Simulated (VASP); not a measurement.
# WS2 in VASP: single point with PBEsol

Aim: the single point of WS2 with PBEsol.

All numbers are computed with VASP 6.6.1; they aren't measurements. Logs are shortened: lines on timing, memory, paths and dates and some standing lists are left out, and cuts for length are marked.

### Step 1. The cell of the first run

The cell holds a sheet with vacuum, 3 atoms: a = 3.146 Å, b = 3.146 Å, c = 30.080 Å, α = 90.00°, β = 90.00°, γ = 120.00°.

### Step 2. Single point, PBEsol

Input file INCAR:

```
ALGO = Normal ; DIPOL = 0.5 0.5 0.285
EDIFF = 1E-6 ; ENCUT = 400
GGA = PS ; GGA_COMPAT = F
IDIPOL = 3 ; ISIF = 2
ISMEAR = 0 ; LASPH = T
LCHARG = T ; LDIPOL = T
LELF = T ; LREAL = F
LVACPOTAV = T ; LVHAR = T
LWAVE = F ; NBANDS = 20
NELM = 120 ; NELMDL = -8
PREC = Accurate ; SIGMA = 0.03
```

Input file KPOINTS:

```
k-points
0
Gamma
  12 12 1
```

Input file POSCAR:

```
WS2
1.0
    3.1458461868      0.0000000000      0.0000000000
   -1.5729230934      2.7243827142      0.0000000000
    0.0000000000      0.0000000000     30.0800000023
S W
2 1
Direct
    0.6666666667      0.3333333333      0.2328140679
    0.6666666667      0.3333333333      0.3369997619
    0.3333333333      0.6666666667      0.2849069149
```

Potentials or basis: VASP PAW PBE potentials, release 64 (S, W_sv).

Run with:

```sh
> cat potpaw_PBE.64/S/POTCAR potpaw_PBE.64/W_sv/POTCAR > POTCAR
> mpirun -np 1 vasp_std > vasp.out
```

OUTCAR:

```text
EDIFF = 1E-6
   ENCUT = 400
   GGA = PS
   ISIF = 2
   ISMEAR = 0
   LASPH = T
   LREAL = F
   NELM = 120
   NELMDL = -8
   PREC = Accurate

 ion  position               nearest neighbor table
   1  0.667  0.333  0.233-   3 2.40   3 2.40   3 2.40
   2  0.667  0.333  0.337-   3 2.40   3 2.40   3 2.40
   3  0.333  0.667  0.285-   1 2.40   2 2.40   1 2.40   2 2.40   1 2.40   2 2.40

  LATTYP: Found a hexagonal cell.
 ALAT       =     3.1458461868
 C/A-ratio  =     9.5618152370

  Lattice vectors:

 A1 = (   3.1458461868,   0.0000000000,   0.0000000000)
 A2 = (  -1.5729230934,   2.7243827142,   0.0000000000)
 A3 = (   0.0000000000,   0.0000000000,  30.0800000023)

Analysis of symmetry for initial positions (statically):
=====================================================================
 Subroutine PRICEL returns:
 Original cell was already a primitive cell.

 Routine SETGRP: Setting up the symmetry group for a
 hexagonal supercell.

 Subroutine GETGRP returns: Found 12 space group operations
 (whereof  6 operations were pure point group operations)
 out of a pool of 24 trial point group operations.

The static configuration has the point symmetry C_3v.
 The point group associated with its full space group is D_3h.

Analysis of symmetry for dynamics (positions and initial velocities):
=====================================================================
 Subroutine PRICEL returns:
 Original cell was already a primitive cell.

 Routine SETGRP: Setting up the symmetry group for a
 hexagonal supercell.

 Subroutine GETGRP returns: Found 12 space group operations
 (whereof  6 operations were pure point group operations)
 out of a pool of 24 trial point group operations.

The dynamic configuration has the point symmetry C_3v.
 The point group associated with its full space group is D_3h.

 Subroutine INISYM returns: Found 12 space group operations
 (whereof  6 operations are pure point group operations),
 and found     1 'primitive' translations

----------------------------------------------------------------------------------------

                                     Primitive cell

  volume of cell :     257.8003

  direct lattice vectors                    reciprocal lattice vectors
     3.145846187  0.000000000  0.000000000     0.317879496  0.183527813  0.000000000
    -1.572923093  2.724382714  0.000000000     0.000000000  0.367055625  0.000000000
     0.000000000  0.000000000 30.080000002     0.000000000  0.000000000  0.033244681

  length of vectors
     3.145846187  3.145846187 30.080000002     0.367055625  0.367055625  0.033244681

  position of ions in fractional coordinates (direct lattice)
     0.666666667  0.333333333  0.232814068
     0.666666667  0.333333333  0.336999762
     0.333333333  0.666666667  0.284906915

  ion indices of the primitive-cell ions
   primitive index   ion index
                 1           1
                 2           2
                 3           3

----------------------------------------------------------------------------------------

 KPOINTS: k-points

Automatic generation of k-mesh.
 Grid dimensions read from file:
 generate k-points for:   12   12    1

 Generating k-lattice:

  Cartesian coordinates                     Fractional coordinates (reciprocal lattice)
     0.026489958  0.015293984  0.000000000     0.083333333 -0.000000000  0.000000000
     0.000000000  0.030587969  0.000000000     0.000000000  0.083333333  0.000000000
     0.000000000  0.000000000  0.033244681     0.000000000  0.000000000  1.000000000

  Length of vectors
     0.030587969  0.030587969  0.033244681

  Shift w.r.t. Gamma in fractional coordinates (k-lattice)
     0.000000000  0.000000000  0.000000000

 Subroutine IBZKPT returns following result:
 ===========================================

 Found     19 irreducible k-points:

 Following reciprocal coordinates:
            Coordinates               Weight
  0.000000  0.000000  0.000000      1.000000
  0.083333  0.000000  0.000000      6.000000
  0.166667  0.000000  0.000000      6.000000
  0.250000  0.000000  0.000000      6.000000
  0.333333  0.000000  0.000000      6.000000
  0.416667  0.000000  0.000000      6.000000
[... 11 lines left out ...]
  0.333333  0.250000  0.000000     12.000000
  0.333333  0.333333  0.000000      2.000000
   k-points           NKPTS =     19   k-points in BZ     NKDIM =     19   number of bands    NBANDS=     20
   number of dos      NEDOS =    301   number of ions     NIONS =      3
   total plane-waves  NPLWV = 112896
   dimension x,y,z NGX =    24 NGY =   24 NGZ =  196
   dimension x,y,z NGXF=    48 NGYF=   48 NGZF=  392
   ions per type =               2   1
   NGX,Y,Z   is equivalent  to a cutoff of  12.68, 12.68, 10.83 a.u.
   NGXF,Y,Z  is equivalent  to a cutoff of  25.37, 25.37, 21.67 a.u.
 SYSTEM =  unknown system
   PREC   = accura    normal or accurate (medium, high low for compatibility)
   ISTART =      0    job   : 0-new  1-cont  2-samecut
   ICHARG =      2    charge: 1-file 2-atom 10-const
   ISPIN  =      1    spin polarized calculation?
   LNONCOLLINEAR =      F non collinear calculations
   LSORBIT =      F    spin-orbit coupling
   LASPH  =      T    aspherical Exc in radial PAW
   ENCUT  =  400.0 eV  29.40 Ry    5.42 a.u.   5.13  5.13 49.05*2*pi/ulx,y,z
   NELM   =    120;   NELMIN=  2; NELMDL= -8     # of ELM steps
   EDIFF  = 0.1E-05   stopping-criterion for ELM
   LREAL  =      F    real-space projection
   EDIFFG = 0.1E-04   stopping-criterion for IOM
   NSW    =      0    number of steps for IOM
   IBRION =     -1    ionic relax: 0-MD 1-quasi-New 2-CG
   NFREE  =      0    steps in history (QN), initial steepest desc. (CG)
   ISIF   =      2    stress and relaxation
   ISYM   =      2    0-nonsym 1-usesym 2-fastsym
   POTIM  = 0.5000    time-step for ionic-motion
   TEBEG  =    0.0;   TEEND  =   0.0 temperature during run
   PSTRESS=    0.0 pullay stress
   NELECT =      26.0000    total number of electrons
   NUPDOWN=      -1.0000    fix difference up-down
   EMIN   =  10.00;   EMAX   =-10.00  energy-range for DOS
   EFERMI =   0.00;   METHOD = LEGACY
   ISMEAR =     0;   SIGMA  =   0.03  broadening in eV -4-tet -1-fermi 0-gaus
   EFERMI_NEDOS =   21; number of points for ismear=-14 and -15
   IALGO  =     38    algorithm
   IMIX   =      4    mixing-type and parameters
     AMIX     =   0.40;   BMIX     =  1.00
     AMIX_MAG =   1.60;   BMIX_MAG =  1.00
  volume/ion in A,a.u.               =      85.93       579.91
  Fermi-wavevector in a.u.,A,eV,Ry     =   0.762029  1.440026  7.900741  0.580688
  Thomas-Fermi vector in A             =   1.861400
   LORBIT       =      0    0 simple, 1 ext, 2 COOP (PROOUT), +10 PAW based schemes
   GGA     = PS    functional components
   LHFCALC =     F    Hartree Fock is set to
   AEXX    =    0.0000 exact exchange contribution
   IVDW    =     0    specifies the selected vdW correction
   LEPSILON=     F    determine dielectric tensor
   LRPA    =     F    only Hartree local field effects (RPA)
 non-spin polarized calculation
 Gauss-broadening in eV      SIGMA  =   0.03
  energy-cutoff  :      400.00
  volume of cell :      257.80
 maximum number of plane-waves:      4705
 NGX is ok and might be reduce to    24

 dipolmoment           0.000000      0.000000     -0.000026 electrons x Angstroem

 number of electron      25.9999996 magnetization

 dipolmoment           0.000000      0.000000      0.000005 electrons x Angstroem

 Free energy of the ion-electron system (eV)
  ---------------------------------------------------
  ext. energy  EPLUGINS =         0.00000000
  ---------------------------------------------------
  free energy    TOTEN  =       -25.24741431 eV

  energy without entropy =      -25.24741431  energy(sigma->0) =      -25.24741431

 E-fermi :  -2.9581     XC(G=0):  -2.6183

 val. band max:       -3.1359427002   @ k =   0.3333   0.3333   0.0000
 cond. band min:      -1.1952147334   @ k =   0.3333   0.3333   0.0000
 fundamental gap:      1.9407279668
 Fermi energy:        -2.9580537980

 k-point     1 :       0.0000    0.0000    0.0000
  band No.  band energies     occupation
      1     -77.0422      2.00000
      2     -41.3196      2.00000
      3     -41.1250      2.00000
      4     -41.1250      2.00000
      5     -18.0272      2.00000
      6     -16.3341      2.00000
[... 12 lines left out ...]
     19       2.2722      0.00000
     20       2.5150      0.00000

 k-point     2 :       0.0833    0.0000    0.0000
  band No.  band energies     occupation
      1     -77.0408      2.00000
      2     -41.3149      2.00000
      3     -41.1512      2.00000
      4     -41.1311      2.00000
      5     -17.9060      2.00000
      6     -16.2894      2.00000
[... 12 lines left out ...]
     19       2.4135      0.00000
     20       2.7456      0.00000

 k-point     3 :       0.1667    0.0000    0.0000
  band No.  band energies     occupation
      1     -77.0371      2.00000
      2     -41.3020      2.00000
      3     -41.2221      2.00000
      4     -41.1476      2.00000
      5     -17.5606      2.00000
      6     -16.1625      2.00000
[... 12 lines left out ...]
     19       2.8247      0.00000
     20       3.1934      0.00000

 k-point     4 :       0.2500    0.0000    0.0000
  band No.  band energies     occupation
      1     -77.0322      2.00000
      2     -41.3176      2.00000
      3     -41.2842      2.00000
      4     -41.1700      2.00000
      5     -17.0459      2.00000
      6     -15.9755      2.00000
[... 314 lines left out ...]
 k-point    18 :       0.3333    0.2500    0.0000
  band No.  band energies     occupation
      1     -77.0203      2.00000
      2     -41.4388      2.00000
      3     -41.3250      2.00000
      4     -41.2421      2.00000
      5     -15.5123      2.00000
      6     -15.3995      2.00000
[... 12 lines left out ...]
     19       4.6949      0.00000
     20       6.0509      0.00000

 k-point    19 :       0.3333    0.3333    0.0000
  band No.  band energies     occupation
      1     -77.0196      2.00000
      2     -41.4086      2.00000
      3     -41.3711      2.00000
      4     -41.2397      2.00000
      5     -15.4109      2.00000
      6     -15.3531      2.00000
[... 12 lines left out ...]
     19       4.0589      0.00000
     20       6.2374      0.00000

------------------------ aborting loop because EDIFF is reached ----------------------------------------

  FORCE on cell =-STRESS in cart. coord.  units (eV):
  Direction    XX          YY          ZZ          XY          YZ          ZX
  --------------------------------------------------------------------------------------
  -------------------------------------------------------------------------------------
  Total        0.0320228      0.0320228      0.0339253      0.0000000      0.0000000      0.0000000
  in kB        0.1990155      0.1990155      0.2108387      0.0000000      0.0000000      0.0000000
  external PRESSURE =       0.2029566 kB  Pullay stress =       0.0000000 kB

 VOLUME and BASIS-vectors are now :
 -----------------------------------------------------------------------------
  energy-cutoff  :      400.00
  volume of cell :      257.80
      direct lattice vectors                 reciprocal lattice vectors
     3.145846187  0.000000000  0.000000000     0.317879496  0.183527813  0.000000000
    -1.572923093  2.724382714  0.000000000     0.000000000  0.367055625  0.000000000
     0.000000000  0.000000000 30.080000002     0.000000000  0.000000000  0.033244681

 POSITION                                       TOTAL-FORCE (eV/Angst)
 -----------------------------------------------------------------------------------
      1.57292      0.90813      7.00305        -0.000000      0.000000     -0.019083
      1.57292      0.90813     10.13695        -0.000000      0.000000      0.019083
     -0.00000      1.81626      8.57000         0.000000     -0.000000     -0.000000
 -----------------------------------------------------------------------------------
    total drift:                               -0.000000      0.000000      0.000192

  FREE ENERGIE OF THE ION-ELECTRON SYSTEM (eV)
  ---------------------------------------------------
  free  energy   TOTEN  =       -25.2474143058 eV

  energy  without entropy=      -25.2474143058  energy(sigma->0) =      -25.24741431

 vacuum level on the upper side and lower side of the slab         2.570         2.570
```

It took 1.8 min on 1 thread of Intel Xeon (Emerald Rapids), shared host; peak memory 0.33 GiB.

What came out:

* Free energy: -25.2474 eV
* Largest force: 0.019 eV/Å
* Band gap on the k mesh: 1.94 eV

Forces in eV/Å, atoms in the order of the input:
```
S    0.000  0.000 -0.019
S    0.000  0.000  0.019
W    0.000  0.000  0.000
```

Caveat: the PAW data sets were made with another functional, which shifts forces and pressure a little; spin-orbit coupling is left out, which moves the levels of the heavy elements.
